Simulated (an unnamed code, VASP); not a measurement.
# Two plane-wave programs on PbS2

File INCAR:

```
PREC = Accurate ; ENCUT = 500
EDIFF = 1E-6 ; ISMEAR = 0
SIGMA = 0.05 ; LREAL = F
LASPH = T ; NELM = 120
ALGO = Normal ; ISIF = 2
LWAVE = F ; LCHARG = F
GGA = PE ; NBANDS = 20
GGA_COMPAT = F
```

KPOINTS

```
Automatic mesh
0
Gamma
  10 10 10
```

Contents of POSCAR:

```
PbS2
1.0
    0.0000000000      3.4134739634      3.4134739634
    3.4134739634      0.0000000000      3.4134739634
    3.4134739634      3.4134739634      0.0000000000
Pb S
1 2
Direct
    0.0000000000      0.0000000000      0.0000000000
    0.2500000000      0.2500000000      0.2500000000
    0.7500000000      0.7500000000      0.7500000000
```

Input for the unnamed code:

```yaml
crystal:
  lattice:
    - [0.0, 3.4134739634, 3.4134739634]
    - [3.4134739634, 0.0, 3.4134739634]
    - [3.4134739634, 3.4134739634, 0.0]
  atoms:
    - { symbol: Pb, position: [0.0, 0.0, 0.0] }
    - { symbol: S, position: [0.25, 0.25, 0.25] }
    - { symbol: S, position: [0.75, 0.75, 0.75] }
basis:
  ecutwfc: 420
  ecutrho_ratio: 4
kpoints:
  mp_grid: { grid: [10, 10, 10] }
hamiltonian:
  xc: pbe
scf:
  occupations: { method: gaussian, width: 0.05 }
output:
  forces: true
  stress: true
  eigenvalues: true
```

Alike in both runs: task single point; functional PBE; k mesh 10 × 10 × 10; occupations gaussian, width 0.05 eV; no spin polarisation.

```csv
,VASP,unnamed code
version,VASP 6.6.1,unnamed code
potentials or method,"VASP PAW PBE potentials, release 64 (Pb_d, S)","scalar-relativistic, plane waves, PAW"
plane-wave cutoff (eV),500,420
valence electrons in the cell,26,26
```

```tsv
	VASP	unnamed code	unnamed code less VASP
gap on the k mesh at the Fermi level (eV)	none	none	-
pressure (GPa)	-0.8	-0.8	+0.04
```

A gap of «none» marks a metal or a gap that the smearing closes.

Neither program's run includes spin-orbit coupling.

Run times:

- unnamed code: 1.3 s of wall time on 2 threads of an Intel Xeon Platinum 8488C (Sapphire Rapids), started by `dft run input.yaml --threads 2 --pin off --max-ram 2662MiB --backend cpu --events-out ev --progress --plain --runs-dir out`.

Each time is that of a single run on a host shared with other jobs, which can slow it. A run may also have computed things that aren't shown. The unnamed code was a development build.
